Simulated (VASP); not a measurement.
Here is a VASP 6.6.1 calculation.

Contents of POSCAR:

```
Ru
1.0
    2.6961524697      0.0000000000      0.0000000000
   -1.3480762348      2.3349365312      0.0000000000
    0.0000000000      0.0000000000      4.2585107629
Ru
2
Direct
    0.3333333333      0.6666666667      0.2500000000
    0.6666666667      0.3333333333      0.7500000000
```

File INCAR.step1:

```
ALGO = Normal ; EDIFF = 1E-5
ENCUT = 550 ; GGA = PE
GGA_COMPAT = False ; ISMEAR = 0
LASPH = True ; LCHARG = False
LREAL = False ; LWAVE = True
NBANDS = 21 ; NELM = 120
PREC = Accurate ; SIGMA = 0.1
```

INCAR.step2

```
ALGO = Normal ; BPARAM = 11.95
CPARAM = 0.0093 ; EDIFF = 1E-6
ENCUT = 550 ; GGA_COMPAT = False
ISIF = 2 ; ISMEAR = 0
ISTART = 1 ; IVDW_NL = 2
LASPH = True ; LCHARG = False
LMIXTAU = True ; LREAL = False
LUSE_VDW = True ; LWAVE = False
METAGGA = R2SCAN ; NBANDS = 21
NELM = 120 ; PREC = Accurate
SIGMA = 0.1
```

File KPOINTS:

```
k-points
0
Gamma
  18 18 10
```

Potentials or basis: VASP PAW PBE potentials, release 64 (Ru_pv).

The run is started by

```console
$ cat potpaw_PBE.64/Ru_pv/POTCAR > POTCAR
$ cp INCAR.step1 INCAR
$ mpirun -np 1 vasp_std > vasp.out
$ cp INCAR.step2 INCAR
$ mpirun -np 1 vasp_std > vasp.out
```

Question: Predict the pressure.

Answer: 1.6 GPa.

Question: Predict the band gap on the k mesh.

Answer: Zero (bands 14 and 15 overlap by 3.32 eV).

Stress tensor (GPa, compression positive):
```
1.54 0.00 0.00
0.00 1.54 0.00
0.00 0.00 1.68
```

Caveat: the PAW data sets were made with another functional, which shifts forces and pressure a little.

Timing: the VASP run behind this (2 atoms in its input) needed 4.9 min on one MPI rank of Intel Xeon 8481C. The host was shared, so the time is rough.
